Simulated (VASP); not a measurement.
Here is a VASP 6.6.1 calculation.

INCAR

```
SYSTEM = Sn16HO32
PREC     = Accurate       ! precision mode
ENCUT    = 520            ! plane-wave cutoff, eV
EDIFF    = 1E-6           ! SCF threshold, eV
ISMEAR   = 0              ! smearing method
SIGMA    = 0.05           ! smearing width, eV
LREAL    = Auto         
LASPH    = .TRUE.         ! aspherical terms in the spheres
NELM     = 150            ! most SCF steps
ALGO     = Normal         ! electronic algorithm
ISIF     = 2              ! what is computed and relaxed
LWAVE    = .FALSE.        ! write WAVECAR
LCHARG   = .FALSE.        ! write CHGCAR
ISPIN    = 2              ! spin polarisation
MAGMOM   = 0 0 0 0 0.2 0 0 0 0 0 0 0 0 0 0 0 0.2 0 0 0 0.2 0 0 0 0 0 0 0 0 0 0 0 0 0 0 0 0.2 0 0 0 0 0 0 0 0 0 0 0 0.2 ! initial moments
LORBIT   = 11             ! projections on sites
GGA      = PE             ! functional
NBANDS   = 242            ! bands
NELECT   = 416.0        
LUSENCCL = .FALSE.
```

Contents of KPOINTS:

```
Automatic mesh
0
G
  2 2 1
  0 0 0
```

POSCAR

```
Sn16HO32
1.0
   -4.7880040000     -4.8665820000      3.2408980000
   -4.7880040000      4.8665820000      3.2408980000
   -9.5760080000      0.0000000000     -6.4817960000
Sn O H
16 32 1
Direct
    0.7486844423      0.2478729904      0.7482059946
   -0.0021355067      0.5013899753      0.4992534914
    0.2512995581      0.7469474357      0.7488413528
    0.2492325665      0.7522088406      0.2494343028
    0.4980293577     -0.0141026252     -0.0088229257
    0.5001204618     -0.0012049318      0.4993366553
    0.7566384399      0.2515296277      0.2529770085
   -0.0007990857      0.4987833238     -0.0019508595
   -0.0034513765     -0.0008252077     -0.0027597076
    0.2470638583      0.2486776068      0.7479559755
    0.5024951229      0.5052663372     -0.0026713577
    0.4986449527      0.5000683663      0.4993521236
    0.7487284292      0.7508099363      0.2483235774
    0.7541068216      0.7445185594      0.7448730676
    0.0006569678     -0.0019682071      0.5008730995
    0.2438915883      0.2557116332      0.2584926663
    0.7657194789      0.0735736251      0.9221053758
    0.0177074372      0.3273856736      0.6727974501
    0.2725848772      0.5681182894      0.9235243818
    0.2697957937      0.5746022401      0.4208819419
    0.5200391430      0.8234301999      0.1681941670
    0.5212462884      0.8238426446      0.6720302955
    0.7718930211      0.0741559132      0.4234657241
    0.0281289367      0.3229888238      0.1705706072
    0.8260641490      0.0172037620      0.6729220597
    0.0708618653      0.2701317141      0.4270518492
    0.3257757042      0.5182637182      0.6725860600
    0.3272165730      0.5184886792      0.1705886088
    0.5809510111      0.7666016815      0.9167322117
    0.5750070117      0.7712776175      0.4209197060
    0.8114195103      0.0276740220      0.1680298818
    0.0753223961      0.2677345437      0.9225226321
    0.6739869386      0.4759807065      0.8261999582
    0.9250003185      0.7293534945      0.5733330078
    0.1741027392      0.9761712039      0.8260411304
    0.1734041262      0.9828387600      0.3259505984
    0.4529752576      0.2097591931      0.0852014052
    0.4224569663      0.2285080332      0.5752800044
    0.6748686719      0.4804793507      0.3260508575
    0.9227624910      0.7289962767      0.0753318914
    0.4753628946      0.1749759202      0.8269915907
    0.7281605495      0.4239395429      0.5759608894
    0.9809563659      0.6707052646      0.8247865867
    0.9799448410      0.6742505948      0.3238296217
    0.2267179188      0.9251736410      0.0751898889
    0.2301954601      0.9212545793      0.5756761133
    0.4816103957      0.1748652370      0.3249403887
    0.7294689597      0.4210424390      0.0774150538
    0.5641968164      0.1631591521      0.1190387134
```

Potentials or basis: VASP PAW PBE potentials, release 64 (Sn_d, O, H).

Run with:

```console
$ cat potpaw_PBE.64/Sn_d/POTCAR potpaw_PBE.64/O/POTCAR potpaw_PBE.64/H/POTCAR > POTCAR
$ mpirun -np 1 vasp_std > vasp.out
```

Task: What does it give for the largest force?

Result: 0.218 eV/Å.

Task: What does it give for the net moment?

Result: 0.00 μB per cell.

Forces on the atoms (eV/Å):
```
Sn   0.037 -0.030  0.009
Sn  -0.020  0.012 -0.039
Sn   0.011  0.006  0.061
Sn  -0.046  0.049 -0.015
Sn   0.029  0.003  0.045
Sn  -0.024  0.006 -0.043
Sn  -0.034 -0.009 -0.062
Sn   0.037 -0.009  0.039
Sn   0.035 -0.003  0.047
Sn   0.018  0.001  0.014
Sn   0.022  0.001  0.037
Sn  -0.023 -0.010 -0.035
Sn  -0.030 -0.011 -0.030
Sn   0.017  0.019  0.030
Sn  -0.032 -0.011 -0.030
Sn  -0.020 -0.027 -0.060
O    0.044  0.065 -0.045
O    0.041  0.040 -0.020
O   -0.054 -0.037 -0.043
O    0.044  0.027  0.038
O    0.042  0.054  0.003
O    0.017  0.021 -0.016
O    0.085  0.075  0.030
O    0.051  0.045  0.002
O    0.031 -0.032 -0.051
O    0.034 -0.029  0.054
O    0.042 -0.038  0.001
O    0.132 -0.126  0.044
O    0.063 -0.079 -0.101
O    0.077 -0.065 -0.001
O    0.009 -0.004 -0.032
O   -0.018  0.009 -0.029
O   -0.092  0.080 -0.079
O   -0.019  0.026 -0.010
O   -0.033  0.028  0.015
O   -0.036  0.046  0.091
O   -0.060  0.194  0.080
O   -0.042  0.052  0.056
O   -0.015  0.022  0.021
O   -0.012  0.013 -0.024
O   -0.056 -0.042 -0.017
O   -0.009 -0.013  0.001
O   -0.065 -0.061 -0.029
O   -0.034 -0.047  0.049
O   -0.074 -0.081 -0.008
O   -0.046 -0.049  0.031
O    0.012 -0.003  0.055
O    0.022  0.006 -0.031
H   -0.060 -0.083 -0.003
```

Caveat: the k points lie up to 0.59 Å⁻¹ apart; the cell carries a net charge on a neutralising background, which shifts energy and pressure.

The PBE single point behind this (49 atoms in its input) took 5.2 min of wall time on one NVIDIA H100 GPU, with one MPI rank of AMD EPYC 7R13 (Zen 3). The host and GPU were shared with other jobs, which can slow a run.
